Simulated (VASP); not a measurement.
Here is a VASP 6.6.1 calculation.

INCAR

```
ALGO     = Normal         # electronic algorithm
EDIFF    = 1E-6           # SCF threshold, eV
ENCUT    = 500            # plane-wave cutoff, eV
GGA      = PS             # functional
GGA_COMPAT= F            
ISIF     = 2              # what is computed and relaxed
ISMEAR   = 0              # smearing method
LASPH    = T              # aspherical terms in the spheres
LCHARG   = F              # write CHGCAR
LREAL    = F              # projectors in reciprocal space
LWAVE    = F              # write WAVECAR
NBANDS   = 12             # bands
NELM     = 120            # most SCF steps
PREC     = Accurate       # precision mode
SIGMA    = 0.1            # smearing width, eV
```

File KPOINTS:

```
k-points
0
Gamma
  8 8 8
```

File POSCAR:

```
Cr
1.0
   -1.4419500000      1.4419500000      1.4419500000
    1.4419500000     -1.4419500000      1.4419500000
    1.4419500000      1.4419500000     -1.4419500000
Cr
1
Direct
    0.0000000000      0.0000000000      0.0000000000
```

Potentials or basis: VASP PAW PBE potentials, release 64 (Cr_pv).

Command:

```sh
$ cat potpaw_PBE.64/Cr_pv/POTCAR > POTCAR
$ mpirun -np 1 vasp_std > vasp.out
```

(1) Predict the pressure.

(2) Predict the band gap on the k mesh.

Answers

(1) -17.8 GPa.

(2) zero (bands 6 and 7 overlap by 3.20 eV).

Caveat: the k points lie up to 0.39 Å⁻¹ apart, too coarse for converged energies and pressures of a metal; the PAW data sets were made with another functional, which shifts forces and pressure a little; the run has no spin polarisation.

The PBEsol single point behind this took 6.9 s of wall time on one MPI rank of Intel Xeon 8481C. The host was shared with other jobs.
